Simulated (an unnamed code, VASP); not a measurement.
# Two plane-wave programs on Sb

```xyz
1
Lattice="0.0000 2.3957 2.3957 2.3957 0.0000 2.3957 2.3957 2.3957 0.0000" Properties=species:S:1:pos:R:3 pbc="T T T"
Sb    0.0000    0.0000    0.0000
```

Alike in both runs: functional PBE; k mesh 16 × 16 × 16; occupations fermi-dirac, width 0.05 eV; no spin polarisation.

The unnamed code relaxed the structure, and its values are those at the end. VASP's run is a single point on that final structure, the one shown.

```csv
,VASP,unnamed code
version,VASP 6.6.1,unnamed code
potentials or method,"VASP PAW PBE potentials, release 64 (Sb)","PAW with the unnamed code's default frozen-core files, scalar-relativistic"
plane-wave cutoff (eV),520,420
valence electrons in the cell,5,15
```

|  | VASP | unnamed code | unnamed code less VASP |
| --- | --- | --- | --- |
| pressure (GPa) | -0.1 | 0.0 | +0.14 |

With one functional, cell and mesh, what is left measures potentials, basis and numerics. VASP's potentials hold 5 valence electrons a cell and the unnamed code's 15, so a difference there can come from the potentials and not from the codes.

Neither program's run includes spin-orbit coupling.

Time and hardware:

|  | unnamed code | VASP |
| --- | --- | --- |
| wall time | 3.2 s | not given |
| run on | 2 threads | 1 core |
| processor | Intel Xeon Platinum 8488C (Sapphire Rapids) | Intel Xeon 6975P-C (Granite Rapids) |
| launch command | `dft run input.yaml --threads 2 --pin off --max-ram 4096MiB --backend cpu --events-out ev --progress --plain --runs-dir out` | `mpirun -np 1 vasp_std > vasp.out` |

Each time is that of a single run on a host shared with other jobs, which can slow it. The unnamed code's time covers its whole relaxation, of 4 steps. The unnamed code was a development build. These times show the scale of the cost.
